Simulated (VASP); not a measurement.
# Hf in VASP: single point with PBEsol

Aim: the single point of Hf with PBEsol.

All numbers are computed with VASP 6.6.1; they aren't measurements. Logs are shortened: lines on timing, memory, paths and dates and some standing lists are left out, and cuts for length are marked.

### Step 1. The cell of the first run

The cell holds a slab with vacuum, 7 atoms: a = 3.491 Å, b = 3.491 Å, c = 25.472 Å, α = 90.00°, β = 90.00°, γ = 90.00°.

### Step 2. Single point, PBEsol

INCAR

```
ALGO = Fast
DIPOL = 0.5 0.5 0.500
EDIFF = 1E-7
ENCUT = 520
GGA = PS
IDIPOL = 3
ISIF = 2
ISMEAR = 0
LASPH = T
LCHARG = F
LDIPOL = T
LREAL = F
LWAVE = F
NBANDS = 44
NELM = 100
PREC = Accurate
SIGMA = 0.1
```

KPOINTS

```
k-points
0
Gamma
  10 10 1
```

POSCAR

```
Hf
1.0
    3.4906552834      0.0000000000      0.0000000000
    0.0000000000      3.4906552834      0.0000000000
    0.0000000000      0.0000000000     25.4719658503
Hf
7
Direct
    0.5000000000      0.5000000000      0.2944413495
    0.0000000000      0.0000000000      0.3629608997
    0.5000000000      0.5000000000      0.4314804498
    0.0000000000      0.0000000000      0.5000000000
    0.5000000000      0.5000000000      0.5685195502
    0.0000000000      0.0000000000      0.6370391003
    0.5000000000      0.5000000000      0.7055586505
```

Potentials or basis: VASP PAW PBE potentials, release 64 (Hf_pv).

The run is started by

```bash
> cat potpaw_PBE.64/Hf_pv/POTCAR > POTCAR
> mpirun -np 1 vasp_std > vasp.out
```

OUTCAR:

```text
EDIFF = 1E-7
   ENCUT = 520
   GGA = PS
   ISIF = 2
   ISMEAR = 0
   LASPH = T
   LREAL = F
   NELM = 100
   PREC = Accurate

 ion  position               nearest neighbor table
   1  0.500  0.500  0.294-   2 3.02   2 3.02   2 3.02   2 3.02   3 3.49
   2  0.000  0.000  0.363-   3 3.02   3 3.02   3 3.02   3 3.02   1 3.02   1 3.02   1 3.02   1 3.02
                             4 3.49
   3  0.500  0.500  0.431-   2 3.02   2 3.02   2 3.02   2 3.02   4 3.02   4 3.02   4 3.02   4 3.02
                             1 3.49   5 3.49
   4  0.000  0.000  0.500-   3 3.02   5 3.02   3 3.02   5 3.02   3 3.02   5 3.02   3 3.02   5 3.02
                             2 3.49   6 3.49
   5  0.500  0.500  0.569-   6 3.02   6 3.02   6 3.02   6 3.02   4 3.02   4 3.02   4 3.02   4 3.02
                             7 3.49   3 3.49
   6  0.000  0.000  0.637-   5 3.02   5 3.02   5 3.02   5 3.02   7 3.02   7 3.02   7 3.02   7 3.02
                             4 3.49
   7  0.500  0.500  0.706-   6 3.02   6 3.02   6 3.02   6 3.02   5 3.49

  LATTYP: Found a simple tetragonal cell.
 ALAT       =     3.4906552834
 C/A-ratio  =     7.2971874282

  Lattice vectors:

 A1 = (   3.4906552834,   0.0000000000,   0.0000000000)
 A2 = (   0.0000000000,   3.4906552834,   0.0000000000)
 A3 = (   0.0000000000,   0.0000000000,  25.4719658503)

Analysis of symmetry for initial positions (statically):
=====================================================================
 Subroutine PRICEL returns:
 Original cell was already a primitive cell.

 Routine SETGRP: Setting up the symmetry group for a
 simple tetragonal supercell.

 Subroutine GETGRP returns: Found 16 space group operations
 (whereof 16 operations were pure point group operations)
 out of a pool of 16 trial point group operations.

The static configuration has the point symmetry D_4h.

Analysis of symmetry for dynamics (positions and initial velocities):
=====================================================================
 Subroutine PRICEL returns:
 Original cell was already a primitive cell.

 Routine SETGRP: Setting up the symmetry group for a
 simple tetragonal supercell.

 Subroutine GETGRP returns: Found 16 space group operations
 (whereof 16 operations were pure point group operations)
 out of a pool of 16 trial point group operations.

The dynamic configuration has the point symmetry D_4h.

 Subroutine INISYM returns: Found 16 space group operations
 (whereof 16 operations are pure point group operations),
 and found     1 'primitive' translations

----------------------------------------------------------------------------------------

                                     Primitive cell

  volume of cell :     310.3676

  direct lattice vectors                    reciprocal lattice vectors
     3.490655283  0.000000000  0.000000000     0.286479162  0.000000000  0.000000000
     0.000000000  3.490655283  0.000000000     0.000000000  0.286479162  0.000000000
     0.000000000  0.000000000 25.471965850     0.000000000  0.000000000  0.039258847

  length of vectors
     3.490655283  3.490655283 25.471965850     0.286479162  0.286479162  0.039258847

  position of ions in fractional coordinates (direct lattice)
     0.500000000  0.500000000  0.294441349
     0.000000000  0.000000000  0.362960900
     0.500000000  0.500000000  0.431480450
     0.000000000  0.000000000  0.500000000
     0.500000000  0.500000000  0.568519550
     0.000000000  0.000000000  0.637039100
     0.500000000  0.500000000  0.705558651

  ion indices of the primitive-cell ions
   primitive index   ion index
                 1           1
                 2           2
                 3           3
                 4           4
                 5           5
                 6           6
                 7           7

----------------------------------------------------------------------------------------

 KPOINTS: k-points

Automatic generation of k-mesh.
 Grid dimensions read from file:
 generate k-points for:   10   10    1

 Generating k-lattice:

  Cartesian coordinates                     Fractional coordinates (reciprocal lattice)
     0.028647916  0.000000000  0.000000000     0.100000000  0.000000000  0.000000000
     0.000000000  0.028647916  0.000000000     0.000000000  0.100000000  0.000000000
     0.000000000  0.000000000  0.039258847     0.000000000  0.000000000  1.000000000

  Length of vectors
     0.028647916  0.028647916  0.039258847

  Shift w.r.t. Gamma in fractional coordinates (k-lattice)
     0.000000000  0.000000000  0.000000000

 Subroutine IBZKPT returns following result:
 ===========================================

 Found     21 irreducible k-points:

 Following reciprocal coordinates:
            Coordinates               Weight
  0.000000  0.000000  0.000000      1.000000
  0.100000  0.000000  0.000000      4.000000
  0.200000  0.000000  0.000000      4.000000
  0.300000  0.000000  0.000000      4.000000
  0.400000  0.000000  0.000000      4.000000
  0.500000  0.000000  0.000000      2.000000
[... 13 lines left out ...]
  0.500000  0.400000  0.000000      4.000000
  0.500000  0.500000  0.000000      1.000000
   k-points           NKPTS =     21   k-points in BZ     NKDIM =     21   number of bands    NBANDS=     44
   number of dos      NEDOS =    301   number of ions     NIONS =      7
   total plane-waves  NPLWV = 150528
   dimension x,y,z NGX =    28 NGY =   28 NGZ =  192
   dimension x,y,z NGXF=    56 NGYF=   56 NGZF=  384
   ions per type =               7
   NGX,Y,Z   is equivalent  to a cutoff of  13.34, 13.34, 12.53 a.u.
   NGXF,Y,Z  is equivalent  to a cutoff of  26.67, 26.67, 25.06 a.u.
 SYSTEM =  unknown system
   PREC   = accura    normal or accurate (medium, high low for compatibility)
   ISTART =      0    job   : 0-new  1-cont  2-samecut
   ICHARG =      2    charge: 1-file 2-atom 10-const
   ISPIN  =      1    spin polarized calculation?
   LNONCOLLINEAR =      F non collinear calculations
   LSORBIT =      F    spin-orbit coupling
   LASPH  =      T    aspherical Exc in radial PAW
   ENCUT  =  520.0 eV  38.22 Ry    6.18 a.u.   6.49  6.49 47.36*2*pi/ulx,y,z
   NELM   =    100;   NELMIN=  2; NELMDL= -5     # of ELM steps
   EDIFF  = 0.1E-06   stopping-criterion for ELM
   LREAL  =      F    real-space projection
   EDIFFG = 0.1E-05   stopping-criterion for IOM
   NSW    =      0    number of steps for IOM
   IBRION =     -1    ionic relax: 0-MD 1-quasi-New 2-CG
   NFREE  =      0    steps in history (QN), initial steepest desc. (CG)
   ISIF   =      2    stress and relaxation
   ISYM   =      2    0-nonsym 1-usesym 2-fastsym
   POTIM  = 0.5000    time-step for ionic-motion
   TEBEG  =    0.0;   TEEND  =   0.0 temperature during run
   PSTRESS=    0.0 pullay stress
   NELECT =      70.0000    total number of electrons
   NUPDOWN=      -1.0000    fix difference up-down
   EMIN   =  10.00;   EMAX   =-10.00  energy-range for DOS
   EFERMI =   0.00;   METHOD = LEGACY
   ISMEAR =     0;   SIGMA  =   0.10  broadening in eV -4-tet -1-fermi 0-gaus
   EFERMI_NEDOS =   21; number of points for ismear=-14 and -15
   IALGO  =     68    algorithm
   IMIX   =      4    mixing-type and parameters
     AMIX     =   0.40;   BMIX     =  1.00
     AMIX_MAG =   1.60;   BMIX_MAG =  1.00
  volume/ion in A,a.u.               =      44.34       299.21
  Fermi-wavevector in a.u.,A,eV,Ry     =   0.996511  1.883133 13.511047  0.993034
  Thomas-Fermi vector in A             =   2.128604
   LORBIT       =      0    0 simple, 1 ext, 2 COOP (PROOUT), +10 PAW based schemes
   GGA     = PS    functional components
   LHFCALC =     F    Hartree Fock is set to
   AEXX    =    0.0000 exact exchange contribution
   IVDW    =     0    specifies the selected vdW correction
   LEPSILON=     F    determine dielectric tensor
   LRPA    =     F    only Hartree local field effects (RPA)
 non-spin polarized calculation
 RMM-DIIS sequential band-by-band and
 Gauss-broadening in eV      SIGMA  =   0.10
  energy-cutoff  :      520.00
  volume of cell :      310.37
 maximum number of plane-waves:      8447
 NGX is ok and might be reduce to    28

 dipolmoment           0.000000      0.000000     -0.000000 electrons x Angstroem

 number of electron      69.9999986 magnetization

 dipolmoment           0.000000      0.000000      0.000000 electrons x Angstroem

 Free energy of the ion-electron system (eV)
  ---------------------------------------------------
  ext. energy  EPLUGINS =         0.00000000
  ---------------------------------------------------
  free energy    TOTEN  =       -69.72221094 eV

  energy without entropy =      -69.65584035  energy(sigma->0) =      -69.68902564

 E-fermi :   0.6731     XC(G=0):  -6.4795

 val. band max:        0.6724243006   @ k =   0.4000   0.2000   0.0000
 cond. band min:       0.6733113864   @ k =   0.4000   0.3000   0.0000
 fundamental gap:      0.0008870858
 Fermi energy:         0.6731345971

 k-point     1 :       0.0000    0.0000    0.0000
  band No.  band energies     occupation
      1     -30.4478      2.00000
      2     -30.4477      2.00000
      3     -30.1917      2.00000
      4     -30.1917      2.00000
      5     -30.1916      2.00000
      6     -30.1916      2.00000
[... 36 lines left out ...]
     43       2.6011      0.00000
     44       2.7698      0.00000

 k-point     2 :       0.1000    0.0000    0.0000
  band No.  band energies     occupation
      1     -30.4488      2.00000
      2     -30.4487      2.00000
      3     -30.2101      2.00000
      4     -30.2101      2.00000
      5     -30.1879      2.00000
      6     -30.1878      2.00000
[... 36 lines left out ...]
     43       2.5806      0.00000
     44       2.8084      0.00000

 k-point     3 :       0.2000    0.0000    0.0000
  band No.  band energies     occupation
      1     -30.4519      2.00000
      2     -30.4517      2.00000
      3     -30.2572      2.00000
      4     -30.2570      2.00000
      5     -30.1779      2.00000
      6     -30.1779      2.00000
[... 36 lines left out ...]
     43       3.2202      0.00000
     44       3.2338      0.00000

 k-point     4 :       0.3000    0.0000    0.0000
  band No.  band energies     occupation
      1     -30.4569      2.00000
      2     -30.4568      2.00000
      3     -30.3129      2.00000
      4     -30.3129      2.00000
      5     -30.1656      2.00000
      6     -30.1656      2.00000
[... 741 lines left out ...]
     43       2.4578      0.00000
     44       4.4660      0.00000

 k-point    20 :       0.5000    0.4000    0.0000
  band No.  band energies     occupation
      1     -30.4082      2.00000
      2     -30.4080      2.00000
      3     -30.3610      2.00000
      4     -30.3607      2.00000
      5     -30.3385      2.00000
      6     -30.3382      2.00000
[... 36 lines left out ...]
     43       2.7414      0.00000
     44       5.0168      0.00000

 k-point    21 :       0.5000    0.5000    0.0000
  band No.  band energies     occupation
      1     -30.3977      2.00000
      2     -30.3976      2.00000
      3     -30.3616      2.00000
      4     -30.3616      2.00000
      5     -30.3612      2.00000
      6     -30.3612      2.00000
[... 36 lines left out ...]
     43       2.9340      0.00000
     44       5.2690      0.00000

------------------------ aborting loop because EDIFF is reached ----------------------------------------

 vacuum level on the upper side and lower side of the slab       (xc-potential included)        -0.160        -0.160

  FORCE on cell =-STRESS in cart. coord.  units (eV):
  Direction    XX          YY          ZZ          XY          YZ          ZX
  --------------------------------------------------------------------------------------
  -------------------------------------------------------------------------------------
  Total       -6.1334412     -6.1334412     -1.9721419      0.0000000      0.0000000      0.0000000
  in kB      -31.6620042    -31.6620042    -10.1805759      0.0000000      0.0000000      0.0000000
  external PRESSURE =     -24.5015281 kB  Pullay stress =       0.0000000 kB

 VOLUME and BASIS-vectors are now :
 -----------------------------------------------------------------------------
  energy-cutoff  :      520.00
  volume of cell :      310.37
      direct lattice vectors                 reciprocal lattice vectors
     3.490655283  0.000000000  0.000000000     0.286479162  0.000000000  0.000000000
     0.000000000  3.490655283  0.000000000     0.000000000  0.286479162  0.000000000
     0.000000000  0.000000000 25.471965850     0.000000000  0.000000000  0.039258847

 POSITION                                       TOTAL-FORCE (eV/Angst)
 -----------------------------------------------------------------------------------
      1.74533      1.74533      7.50000         0.000000     -0.000000      0.506337
      0.00000      0.00000      9.24533         0.000000      0.000000     -0.512727
      1.74533      1.74533     10.99066         0.000000     -0.000000      0.062838
      0.00000      0.00000     12.73598         0.000000      0.000000     -0.000000
      1.74533      1.74533     14.48131        -0.000000     -0.000000     -0.062838
      0.00000      0.00000     16.22664         0.000000      0.000000      0.512727
      1.74533      1.74533     17.97197         0.000000     -0.000000     -0.506337
 -----------------------------------------------------------------------------------
    total drift:                                0.000000      0.000000      0.000000

  FREE ENERGIE OF THE ION-ELECTRON SYSTEM (eV)
  ---------------------------------------------------
  free  energy   TOTEN  =       -69.7222109370 eV

  energy  without entropy=      -69.6558403460  energy(sigma->0) =      -69.68902564

 vacuum level on the upper side and lower side of the slab         3.869         3.869
```

Run time: 14 min. Hardware: 1 thread of Intel Xeon Platinum 8488C (Sapphire Rapids), shared host; peak memory 0.48 GiB.

Results:

```
Free energy            : -69.7222 eV
Largest force          : 0.513 eV/Å
Band gap on the k mesh : zero (bands 35 and 36 overlap by 1.63 eV)
```

Forces on the atoms (eV/Å):
```
Hf   0.000  0.000  0.506
Hf   0.000  0.000 -0.513
Hf   0.000  0.000  0.063
Hf   0.000  0.000  0.000
Hf   0.000  0.000 -0.063
Hf   0.000  0.000  0.513
Hf   0.000  0.000 -0.506
```

Levels at points of the mesh, in eV from the Fermi level:
```csv
k point,band 33,band 34,band 35,band 36,band 37,band 38
"(0.00, 0.00, 0.00)",0.19,0.20,1.13,1.43,1.43,1.50
"(0.50, 0.00, 0.00)",-0.12,-0.07,0.17,0.27,0.28,0.53
"(0.50, 0.50, 0.00)",-0.64,-0.64,-0.50,-0.50,0.08,0.08
```

Caveat: the PAW data sets were made with another functional, which shifts forces and pressure a little; spin-orbit coupling is left out, which moves the levels of the heavy elements.
